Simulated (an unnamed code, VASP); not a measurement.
One calculation of Ge, two programs

```
Ge
1.0
     3.99760    0.00000    0.00000
    -1.99880    3.46202    0.00000
     0.00000    0.00000    6.59421
Ge
4
Cartesian
  0.0000 2.3080 -0.0010
  1.9988 1.1540 3.2961
  0.0000 2.3080 2.4672
  1.9988 1.1540 5.7643
```

Alike in both runs: task single point; functional PBEsol; k mesh 18 × 18 × 10; occupations gaussian, width 0.1 eV; no spin polarisation.

```csv
,VASP,unnamed code
version,VASP 6.6.1,unnamed code
potentials or method,"VASP PAW PBE potentials, release 64 (Ge_d)","scalar-relativistic, plane waves, PAW"
plane-wave cutoff (eV),520,420
valence electrons in the cell,56,56
```

The unnamed code gave:

```
gap on the k mesh at the Fermi level (eV)                     : none
pressure (GPa)                                                : 0.0
traceless stress, the component that is largest in VASP (GPa) : 0.06
```

Question: Estimate VASP's values.

Answer: gap on the k mesh at the Fermi level (eV): none; pressure (GPa): -0.1; traceless stress, the component that is largest in VASP (GPa): 0.06.

VASP's potentials were made for PBE, not for PBEsol. A gap of «none» marks a metal or a gap that the smearing closes. The functional is the same, so the differences come from potentials, cutoffs and numerics.

Run times:

|  | VASP | unnamed code |
| --- | --- | --- |
| wall time | not given | 9 s |
| run on | 1 core | 2 threads |
| processor | Intel Xeon Platinum 8259CL (Skylake/Cascade Lake) | Intel Xeon 6975P-C (Granite Rapids) |
| launch command | `mpirun -np 1 vasp_std > vasp.out` | `dft run input.yaml --threads 2 --pin off --max-ram 5120MiB --backend cpu --events-out ev --progress --plain --runs-dir out` |

Each time is that of a single run on a shared host, so it is rough. A run may also have computed things that aren't shown. The unnamed code was a development build. These times show the scale of the cost.
